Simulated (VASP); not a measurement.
Ca: relaxation of cell and atoms with PBE

Crystal: Ca.

```
Ca
1.0
     2.03448   -1.17461    3.59425
     0.00000    2.34922    3.59425
    -2.03448   -1.17461    3.59425
Ca
2
Direct
  0.23200 0.23200 0.23200
  0.76800 0.76800 0.76800
```

```yaml
Program: VASP 6.6.1
Task: relaxation of cell and atoms
Functional: PBE
Potentials_or_basis: VASP PAW PBE potentials, release 64 (Ca_sv)
Cutoff: 600 eV
k_mesh: 11 × 11 × 11
Occupations: fermi-dirac, width 0.05 eV
Spin: no spin polarisation
Target_pressure: 21 GPa
Dipole_correction: no
Further_INCAR_settings: ALGO = Normal; EDIFF = 1e-06; IBRION = 2; EDIFFG = -0.005; NSW = 60; ISIF = 3
```

```
Relaxed volume                                             : 24.81 Å³/atom
Relaxed cell                                               : a = 5.652 Å, b = 5.652 Å, c = 5.652 Å, α = 33.73°, β = 33.73°, γ = 33.73°
Space group after relaxing (to 0.1 Å)                      : Fm-3m (No. 225)
Energy change on relaxing (the run minimises the enthalpy) : -231.2 meV/atom
Ionic steps                                                : 40
Pressure after relaxing                                    : 21.0 GPa
Largest force after relaxing                               : 0.003 eV/Å
```

Forces on the atoms (eV/Å):
```
Ca   0.000  0.000  0.003
Ca   0.000  0.000 -0.003
```

The path:
```
step  energy change (eV)  largest force (eV/Å)  pressure (GPa)  volume (Å³)
   1              0.0000                1.3064           12.70        51.54
   2              0.9456                0.6791           25.92        42.20
   3              0.7264                0.7967           22.93        43.75
   4              0.5731                0.5115           22.15        44.43
   5              0.3444                0.0083           20.30        45.82
   6              0.3607                0.0376           20.49        45.70
   7              0.4340                0.0005           21.35        45.13
   8              0.4212                0.0068           21.22        45.22
   9              0.4173                0.0107           21.20        45.25
  10              0.4067                0.0705           21.18        45.30
  11              0.3941                0.2186           21.32        45.35
  12              0.4202                0.6323           22.04        45.24
  13              0.3941                0.3059           21.40        45.35
  14              0.3916                0.3116           21.38        45.36
  15              0.3842                0.3279           21.35        45.41
  16              0.3702                0.3624           21.30        45.50
  17              0.3454                0.4363           21.27        45.66
  18              0.3089                0.6000           21.42        45.92
  19              0.2826                0.6150           21.42        46.08
  20              0.2099                0.6498           21.41        46.51
  21              0.0855                0.6871           21.96        47.15
  22             -0.1081                0.6737           23.52        47.64
  23              0.5530                0.2372           25.42        45.83
  24             -0.1438                0.5703           23.93        47.58
  25             -0.0641                0.4373           24.40        47.14
  26             -0.1321                0.5111           24.26        47.42
  27             -0.1228                0.4960           24.28        47.37
  28             -0.3371                0.2979           21.34        49.14
  29             -0.2074                0.4234           23.28        47.97
  30             -0.2929                0.3627           22.55        48.50
  31             -0.5184                0.1815           20.37        50.07
  32             -0.5043                0.1941           20.52        49.96
  33             -0.4823                0.1349           20.76        49.78
  34             -0.4416                0.0297           21.20        49.46
  35             -0.4566                0.0094           21.06        49.57
  36             -0.4663                0.0040           20.95        49.64
  37             -0.4635                0.0051           20.99        49.62
  38             -0.4597                0.0066           21.01        49.59
  39             -0.4593                0.0067           21.03        49.59
  40             -0.4624                0.0031           20.99        49.61
```

Final structure:
```yaml
crystal:
  lattice:
    - [1.63995, -0.94682, 5.32529]
    - [0.00000, 1.89365, 5.32529]
    - [-1.63995, -0.94682, 5.32529]
  atoms:
    - { symbol: Ca, position: [0.24998, 0.24998, 0.24998] }
    - { symbol: Ca, position: [0.75002, 0.75002, 0.75002] }
```

Levels at points of the mesh, in eV from the Fermi level:
| k point | band 7 | band 8 | band 9 | band 10 | band 11 | band 12 | band 13 | band 14 |
| --- | --- | --- | --- | --- | --- | --- | --- | --- |
| (0.00, 0.00, 0.00) | -21.66 | -21.66 | -4.78 | -1.30 | 0.91 | 2.68 | 2.68 | 2.97 |

Wall time 26 min on 1 thread of Intel(R) Xeon(R) 6975P-C (Granite Rapids) (shared host), peak memory 0.3 GiB.

Caveat: the cell is relaxed towards a set pressure, so the run minimises the enthalpy, not the energy; a cell axis changed by over 15 % at a fixed basis, so the end point is rough.
